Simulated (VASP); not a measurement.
# Ca8CO in VASP: a series of runs

The runs below take Ca8CO through single point, with PBE.

All numbers are computed with VASP 6.6.1; they aren't measurements. Logs are shortened: lines on timing, memory, paths and dates and some standing lists are left out, and cuts for length are marked.

### 1 The cell of the first run

The cell holds a slab with vacuum, 10 atoms: a = 7.813 Å, b = 7.813 Å, c = 20.609 Å, α = 90.00°, β = 90.00°, γ = 90.00°.

### 2 Single point, PBE

The input, INCAR:

```
PREC = Accurate
ENCUT = 520
EDIFF = 1E-6
ISMEAR = 0
SIGMA = 0.1
LREAL = False
LASPH = True
NELM = 80
ALGO = Normal
ISIF = 2
LWAVE = False
LCHARG = False
LDIPOL = True
IDIPOL = 3
DIPOL = 0.5 0.5 0.300
GGA = PE
NBANDS = 56
```

The input, KPOINTS:

```
regular mesh
0
Gamma
  4 4 1
```

The input, POSCAR:

```
Ca8CO
1.0
    7.8132359333      0.0000000000      0.0000000000
    0.0000000000      7.8132359333      0.0000000000
    0.0000000000      0.0000000000     20.6093933580
Ca C O
8 1 1
Direct
    0.2500000000      0.2500000000      0.1940862562
    0.2500000000      0.7500000000      0.1940862562
    0.7500000000      0.2500000000      0.1940862562
    0.7500000000      0.7500000000      0.1940862562
    0.0000000000      0.0000000000      0.3206981032
    0.0000000000      0.5000000000      0.3206981032
    0.5000000000      0.0000000000      0.3206981032
    0.5000000000      0.5000000000      0.3206981032
    0.0000000000      0.0000000000      0.4623810702
    0.1014041738      0.1014041738      0.4769487039
```

Potentials or basis: VASP PAW PBE potentials, release 64 (Ca_sv, C, O).

On the command line:

```bash
$ cat potpaw_PBE.64/Ca_sv/POTCAR potpaw_PBE.64/C/POTCAR potpaw_PBE.64/O/POTCAR > POTCAR
$ mpirun -np 1 vasp_std > vasp.out
```

OUTCAR:

```text
PREC = Accurate
   ENCUT = 520
   EDIFF = 1E-6
   ISMEAR = 0
   LREAL = False
   LASPH = True
   NELM = 80
   ISIF = 2
   GGA = PE

 ion  position               nearest neighbor table
   1  0.250  0.250  0.194-
   2  0.250  0.750  0.194-
   3  0.750  0.250  0.194-
   4  0.750  0.750  0.194-
   5  0.000  0.000  0.321-
   6  0.000  0.500  0.321-
   7  0.500  0.000  0.321-
   8  0.500  0.500  0.321-
   9  0.000  0.000  0.462-  10 1.16
  10  0.101  0.101  0.477-   9 1.16

  LATTYP: Found a simple tetragonal cell.
 ALAT       =     7.8132359333
 C/A-ratio  =     2.6377538748

  Lattice vectors:

 A1 = (   7.8132359333,   0.0000000000,   0.0000000000)
 A2 = (   0.0000000000,   7.8132359333,   0.0000000000)
 A3 = (   0.0000000000,   0.0000000000,  20.6093933580)

Analysis of symmetry for initial positions (statically):
=====================================================================
 Subroutine PRICEL returns:
 Original cell was already a primitive cell.

 Routine SETGRP: Setting up the symmetry group for a
 simple tetragonal supercell.

 Subroutine GETGRP returns: Found  2 space group operations
 (whereof  2 operations were pure point group operations)
 out of a pool of 16 trial point group operations.

The static configuration has the point symmetry C_1h.

Analysis of symmetry for dynamics (positions and initial velocities):
=====================================================================
 Subroutine PRICEL returns:
 Original cell was already a primitive cell.

 Routine SETGRP: Setting up the symmetry group for a
 simple tetragonal supercell.

 Subroutine GETGRP returns: Found  2 space group operations
 (whereof  2 operations were pure point group operations)
 out of a pool of 16 trial point group operations.

The dynamic configuration has the point symmetry C_1h.

 Subroutine INISYM returns: Found  2 space group operations
 (whereof  2 operations are pure point group operations),
 and found     1 'primitive' translations

----------------------------------------------------------------------------------------

                                     Primitive cell

  volume of cell :    1258.1345

[... 98 lines left out ...]
   NUPDOWN=      -1.0000    fix difference up-down
   EMIN   =  10.00;   EMAX   =-10.00  energy-range for DOS
   EFERMI =   0.00;   METHOD = LEGACY
   ISMEAR =     0;   SIGMA  =   0.10  broadening in eV -4-tet -1-fermi 0-gaus
   EFERMI_NEDOS =   21; number of points for ismear=-14 and -15
   IALGO  =     38    algorithm
   IMIX   =      4    mixing-type and parameters
     AMIX     =   0.40;   BMIX     =  1.00
     AMIX_MAG =   1.60;   BMIX_MAG =  1.00
  volume/ion in A,a.u.               =     125.81       849.03
  Fermi-wavevector in a.u.,A,eV,Ry     =   0.679589  1.284238  6.283740  0.461842
  Thomas-Fermi vector in A             =   1.757831
   LORBIT       =      0    0 simple, 1 ext, 2 COOP (PROOUT), +10 PAW based schemes
   GGA     = PE    functional components
   LHFCALC =     F    Hartree Fock is set to
   AEXX    =    0.0000 exact exchange contribution
   IVDW    =     0    specifies the selected vdW correction
   LEPSILON=     F    determine dielectric tensor
   LRPA    =     F    only Hartree local field effects (RPA)
 non-spin polarized calculation
 Gauss-broadening in eV      SIGMA  =   0.10
  energy-cutoff  :      520.00
  volume of cell :     1258.13
 maximum number of plane-waves:     33903
 NGX is ok and might be reduce to    60

 dipolmoment           0.000000      0.000000     -0.006849 electrons x Angstroem

 number of electron      90.0000020 magnetization

 dipolmoment           0.000000      0.000000      0.074522 electrons x Angstroem

 Free energy of the ion-electron system (eV)
  ---------------------------------------------------
  ext. energy  EPLUGINS =         0.00000000
  ---------------------------------------------------
  free energy    TOTEN  =       -26.87730156 eV

  energy without entropy =      -26.80156916  energy(sigma->0) =      -26.83943536

 E-fermi :  -1.2905     XC(G=0):  -3.0761

 val. band max:       -1.2984789928   @ k =  -0.2500   0.2500   0.0000
 cond. band min:      -1.2805537567   @ k =   0.5000   0.2500   0.0000
 fundamental gap:      0.0179252360
 Fermi energy:        -1.2905262086

 k-point     1 :       0.0000    0.0000    0.0000
  band No.  band energies     occupation
      1     -43.7583      2.00000
      2     -43.7546      2.00000
      3     -43.7475      2.00000
      4     -43.7432      2.00000
      5     -43.7422      2.00000
      6     -43.7397      2.00000
[... 402 lines left out ...]
     55      -0.3916      0.00000
     56      -0.3391      0.00000

------------------------ aborting loop because EDIFF is reached ----------------------------------------

 vacuum level on the upper side and lower side of the slab       (xc-potential included)         0.043        -0.207

  FORCE on cell =-STRESS in cart. coord.  units (eV):
  Direction    XX          YY          ZZ          XY          YZ          ZX
  --------------------------------------------------------------------------------------
  -------------------------------------------------------------------------------------
  Total       -2.1192930     -2.1192930      0.2669780     -0.1026586      0.1261712      0.1261670
  in kB       -2.6988236     -2.6988236      0.3399843     -0.1307311      0.1606734      0.1606679
  external PRESSURE =      -1.6858876 kB  Pullay stress =       0.0000000 kB

 VOLUME and BASIS-vectors are now :
 -----------------------------------------------------------------------------
  energy-cutoff  :      520.00
  volume of cell :     1258.13
      direct lattice vectors                 reciprocal lattice vectors
     7.813235933  0.000000000  0.000000000     0.127987944  0.000000000  0.000000000
     0.000000000  7.813235933  0.000000000     0.000000000  0.127987944  0.000000000
     0.000000000  0.000000000 20.609393358     0.000000000  0.000000000  0.048521564

 POSITION                                       TOTAL-FORCE (eV/Angst)
 -----------------------------------------------------------------------------------
      1.95331      1.95331      4.00000        -0.012609     -0.012609     -0.021068
      1.95331      5.85993      4.00000        -0.006070      0.009362     -0.014249
      5.85993      1.95331      4.00000         0.009362     -0.006070     -0.014249
      5.85993      5.85993      4.00000         0.009207      0.009207     -0.035264
      0.00000      0.00000      6.60939        -0.061322     -0.061322      0.012600
      0.00000      3.90662      6.60939         0.006783      0.009398      0.017298
      3.90662      0.00000      6.60939         0.009398      0.006783      0.017298
      3.90662      3.90662      6.60939        -0.007839     -0.007839      0.009502
      0.00000      0.00000      9.52939         0.146437      0.146437     -0.191240
      0.79229      0.79229      9.82962        -0.093346     -0.093346      0.219372
 -----------------------------------------------------------------------------------
    total drift:                               -0.000206     -0.000206      0.000184

  FREE ENERGIE OF THE ION-ELECTRON SYSTEM (eV)
  ---------------------------------------------------
  free  energy   TOTEN  =       -26.8773015615 eV

  energy  without entropy=      -26.8015691593  energy(sigma->0) =      -26.83943536

 vacuum level on the upper side and lower side of the slab         1.570         1.314
```

OSZICAR:

```text
N       E                     dE             d eps       ncg     rms          rms(c)
DAV:   1     0.652369816597E+03    0.65237E+03   -0.41448E+04  1136   0.120E+03
DAV:   2     0.541059221761E+02   -0.59826E+03   -0.58581E+03   896   0.340E+02
DAV:   3    -0.190490441077E+02   -0.73155E+02   -0.72672E+02  1088   0.692E+01
DAV:   4    -0.290159765177E+02   -0.99669E+01   -0.99040E+01  1376   0.268E+01
[... 17 lines left out ...]
DAV:  22    -0.268772886853E+02   -0.16631E-04   -0.68976E-07   664   0.259E-03    0.550E-04
DAV:  23    -0.268772956837E+02   -0.69984E-05   -0.15303E-07   584   0.156E-03    0.323E-04
DAV:  24    -0.268772997718E+02   -0.40881E-05   -0.13863E-07   616   0.848E-04    0.242E-04
DAV:  25    -0.268773010256E+02   -0.12538E-05   -0.47201E-08   600   0.830E-04    0.170E-04
DAV:  26    -0.268773015615E+02   -0.53592E-06   -0.22614E-08   592   0.471E-04
   1 F= -.26877302E+02 E0= -.26839435E+02  d E =-.757324E-01
```

Wall time 17 min (1 thread of Intel Xeon 6975P-C (Granite Rapids), shared host); peak memory 1.2 GiB.

Results:

- Free energy: -26.8773 eV
- Largest force: 0.282 eV/Å
- Band gap on the k mesh: zero (bands 45 and 46 overlap by 0.10 eV)

Forces on the atoms (eV/Å):
```
Ca  -0.013 -0.013 -0.021
Ca  -0.006  0.009 -0.014
Ca   0.009 -0.006 -0.014
Ca   0.009  0.009 -0.035
Ca  -0.061 -0.061  0.013
Ca   0.007  0.009  0.017
Ca   0.009  0.007  0.017
Ca  -0.008 -0.008  0.010
C    0.146  0.146 -0.191
O   -0.093 -0.093  0.219
```

### 3 Single point, PBE

Changes to INCAR since step 2:

```diff
@@ -7,3 +7,3 @@
 LASPH = True
-NELM = 80
+NELM = 100
 ALGO = Normal
@@ -14,3 +14,3 @@
 IDIPOL = 3
-DIPOL = 0.5 0.5 0.300
+DIPOL = 0.5 0.5 0.308
 GGA = PE
```

KPOINTS is that of step 2.

Changes to POSCAR since step 2:

```diff
@@ -16,3 +16,3 @@
     0.5000000000      0.5000000000      0.3206981032
-    0.0000000000      0.0000000000      0.4623810702
-    0.1014041738      0.1014041738      0.4769487039
+    0.0000000000      0.0000000000      0.5036243997
+    0.1014041738      0.1014041738      0.5181920334
```

Potentials or basis: VASP PAW PBE potentials, release 64 (Ca_sv, C, O).

On the command line:

```bash
$ cat potpaw_PBE.64/Ca_sv/POTCAR potpaw_PBE.64/C/POTCAR potpaw_PBE.64/O/POTCAR > POTCAR
$ mpirun -np 1 vasp_std > vasp.out
```

Run time: 15 min. Hardware: 1 thread of Intel Xeon 6975P-C (Granite Rapids), shared host; peak memory 1.2 GiB.

Results (log left out):

```
Free energy            : -26.8455 eV
Largest force          : 1.184 eV/Å
Band gap on the k mesh : zero (bands 45 and 46 overlap by 0.09 eV)
```

Forces on the atoms (eV/Å):
```
Ca  -0.003 -0.003 -0.017
Ca  -0.001  0.002 -0.014
Ca   0.002 -0.001 -0.014
Ca   0.002  0.002 -0.020
Ca  -0.016 -0.016  0.055
Ca   0.002  0.002  0.023
Ca   0.002  0.002  0.023
Ca  -0.003 -0.003  0.014
C    0.828  0.828  0.172
O   -0.815 -0.815 -0.223
```

Levels at points of the mesh, in eV from the Fermi level:
| k point | band 43 | band 44 | band 45 | band 46 | band 47 | band 48 |
| --- | --- | --- | --- | --- | --- | --- |
| (0.00, 0.00, 0.00) | -1.13 | -0.11 | -0.11 | 0.25 | 0.29 | 0.36 |
| (0.50, 0.00, 0.00) | -0.65 | -0.64 | -0.64 | 0.35 | 0.39 | 0.42 |
| (0.50, 0.50, 0.00) | -0.52 | -0.51 | -0.50 | 0.40 | 0.53 | 0.61 |

The gap in the log of VASP goes by the Fermi energy; the results here count the filled bands.